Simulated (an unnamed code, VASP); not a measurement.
## One calculation of In5GaP6, two programs

```
In Ga P
1.0
     3.88257    0.00000    0.00000
     0.00000    3.88257    0.00000
     0.00000    0.00000   16.46420
In Ga P
5 1 6
Direct
  0.00000 0.00000 0.66891
  0.50000 0.50000 0.83655
  0.50000 0.50000 0.16345
  0.00000 0.00000 0.33109
  0.50000 0.50000 0.50000
  0.00000 0.00000 0.00000
  0.00000 0.00000 0.84644
  0.50000 0.50000 0.00000
  0.00000 0.00000 0.15356
  0.50000 0.50000 0.32737
  0.00000 0.00000 0.50000
  0.50000 0.50000 0.67263
```

Alike in both runs: functional PBE; k mesh 10 × 10 × 4; occupations gaussian, width 0.1 eV; no spin polarisation.

The unnamed code relaxed the structure, and its values are those at the end. VASP's run is a single point on that final structure, the one shown.

|  | VASP | unnamed code |
| --- | --- | --- |
| version | VASP 6.6.1 | unnamed code |
| potentials or method | VASP PAW PBE potentials, release 64 (In_d, Ga_d, P) | scalar-relativistic, plane waves, PAW |
| plane-wave cutoff (eV) | 500 | 420 |
| valence electrons in the cell | 108 | 108 |

|  | VASP | unnamed code | unnamed code less VASP |
| --- | --- | --- | --- |
| gap on the k mesh at the Fermi level (eV) | none | none | - |
| pressure (GPa) | -0.1 | 0.0 | +0.06 |

A gap of «none» marks a metal or a gap that the smearing closes. With one functional, cell and mesh, what is left measures potentials, basis and numerics.

How long it took:

- unnamed code: 246 s of wall time on 1 thread of an Intel Xeon 6975P-C (Granite Rapids), started by `dft run input.yaml --threads 1 --pin off --max-ram 2560MiB --backend cpu --events-out ev --progress --plain --runs-dir out`.

Each time is that of a single run on a shared host, so it is rough. The unnamed code's time covers its whole relaxation, of 7 steps. The unnamed code was a development build.
